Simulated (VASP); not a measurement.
Input of a VASP 6.6.1 run:

Contents of POSCAR:

```
Si
1.0
    0.0000000000      2.7219898878      2.7219898878
    2.7219898878      0.0000000000      2.7219898878
    2.7219898878      2.7219898878      0.0000000000
Si
2
Direct
    0.0000000000      0.0000000000      0.0000000000
    0.2500000000      0.2500000000      0.2500000000
```

Contents of INCAR.step1:

```
SYSTEM = Si
PREC     = Accurate       ! precision mode
ENCUT    = 550            ! plane-wave cutoff, eV
ISMEAR   = 0              ! smearing method
SIGMA    = 0.02           ! smearing width, eV
LREAL    = .False.        ! projectors in reciprocal space
LASPH    = .True.         ! aspherical terms in the spheres
NELM     = 120            ! most SCF steps
NBANDS   = 11             ! bands
GGA      = PE             ! functional
ALGO     = Normal         ! electronic algorithm
EDIFF    = 1E-5           ! SCF threshold, eV
LWAVE    = .True.         ! write WAVECAR
LCHARG   = .False.        ! write CHGCAR
GGA_COMPAT= .False.
```

File INCAR.step2:

```
SYSTEM = Si
PREC     = Accurate       ! precision mode
ENCUT    = 550            ! plane-wave cutoff, eV
EDIFF    = 1E-6           ! SCF threshold, eV
ISMEAR   = 0              ! smearing method
SIGMA    = 0.02           ! smearing width, eV
LREAL    = .False.        ! projectors in reciprocal space
LASPH    = .True.         ! aspherical terms in the spheres
NELM     = 120            ! most SCF steps
ALGO     = Normal         ! electronic algorithm
ISIF     = 2              ! what is computed and relaxed
LWAVE    = .False.        ! write WAVECAR
LCHARG   = .False.        ! write CHGCAR
METAGGA  = R2SCAN         ! meta-GGA
LMIXTAU  = .True.       
NBANDS   = 11             ! bands
ISTART   = 1            
GGA_COMPAT= .False.
```

KPOINTS

```
regular mesh
0
Gamma
  8 8 8
  0 0 0
```

Potentials or basis: VASP PAW PBE potentials, release 64 (Si).

Command:

```sh
$ cat potpaw_PBE.64/Si/POTCAR > POTCAR
$ cp INCAR.step1 INCAR
$ mpirun -np 1 vasp_std > vasp.out
$ cp INCAR.step2 INCAR
$ mpirun -np 1 vasp_std > vasp.out
```

(1) Estimate the pressure.

(2) What does it give for the band gap on the k mesh?

Answers

(1) -0.2 GPa.

(2) 0.83 eV (least direct gap 2.75 eV).

Caveat: the PAW data sets were made with another functional, which shifts forces and pressure a little.

Time and hardware: the r2SCAN single point behind this (2 atoms in its input) took 46 s on one MPI rank of Intel Xeon (Emerald Rapids). The host was shared with other jobs.
